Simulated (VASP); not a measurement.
Set up this calculation in VASP 6.6.1, as the native input.

| Property | Result |
| --- | --- |
| Task | molecular dynamics |
| Functional | PBEsol |
| Potentials or basis | VASP PAW PBE potentials, release 64 (C) |
| Cutoff | 520 eV |
| k mesh | 2 × 2 × 1 |
| Occupations | fermi-dirac, width 0.02 eV |
| Spin | no spin polarisation |
| Dipole correction | no |
| Further INCAR settings | LREAL = Auto; ALGO = Normal; EDIFF = 1e-05; ISYM = 0; IBRION = 0; POTIM = 1.0; NSW = 40 |

The structure of C lies in POSCAR:

```
C
1.0
    7.3980000000      0.0000000000      0.0000000000
   -3.6990000000      6.4068560000      0.0000000000
    0.0000000000      0.0000000000     12.0000000000
C
18
Direct
   -0.0007870600      0.0083898000      0.0844858400
    0.2213038100      0.1180952800      0.0827659600
    0.0056057300      0.3355727100      0.0821151600
    0.2212211200      0.4390921700      0.0832966800
    0.0026177800      0.6676956600      0.0843459500
    0.2252789300      0.7795162000      0.0814146200
    0.3198325800     -0.0027191500      0.0824854100
    0.5463364500      0.1105245400      0.0830369400
    0.3370969900      0.3345042000      0.0843340500
    0.5543110800      0.4411028700      0.0835198000
    0.3389957500      0.6649903700      0.0838674900
    0.5541593100      0.7680449400      0.0851447700
    0.6673020900     -0.0019116500      0.0813463600
    0.8895261600      0.1160653500      0.0835217500
    0.6631004400      0.3310567300      0.0852625300
    0.8852892900      0.4452453800      0.0838665800
    0.6758726900      0.6669102500      0.0821161200
    0.8929368600      0.7778242700      0.0830739300
```

These files were run (other wordings do the same):

INCAR

```
PREC     = Accurate       # precision mode
ENCUT    = 520            # plane-wave cutoff, eV
EDIFF    = 1E-5           # SCF threshold, eV
ISMEAR   = -1             # smearing method
SIGMA    = 0.02           # smearing width, eV
LREAL    = Auto         
LASPH    = T              # aspherical terms in the spheres
NELM     = 60             # most SCF steps
ALGO     = Normal         # electronic algorithm
ISIF     = 2              # what is computed and relaxed
LWAVE    = F              # write WAVECAR
LCHARG   = F              # write CHGCAR
GGA      = PS             # functional
IBRION   = 0              # ionic algorithm
NSW      = 40             # ionic steps
POTIM    = 1.0            # step
TEBEG    = 450.0        
TEEND    = 450.0        
ISYM     = 0            
NELMIN   = 4            
RANDOM_SEED= 631752 0 0   
MDALGO   = 1            
ANDERSEN_PROB= 0.0
```

KPOINTS

```
regular mesh
0
Gamma
  2 2 1
```

Potentials or basis: VASP PAW PBE potentials, release 64 (C).

Command:

```bash
$ cat potpaw_PBE.64/C/POTCAR > POTCAR
$ mpirun -np 1 vasp_std > vasp.out
```

It took 69 min on 1 thread of Intel Xeon 8259CL, on a shared host, peak memory 0.78 GiB.
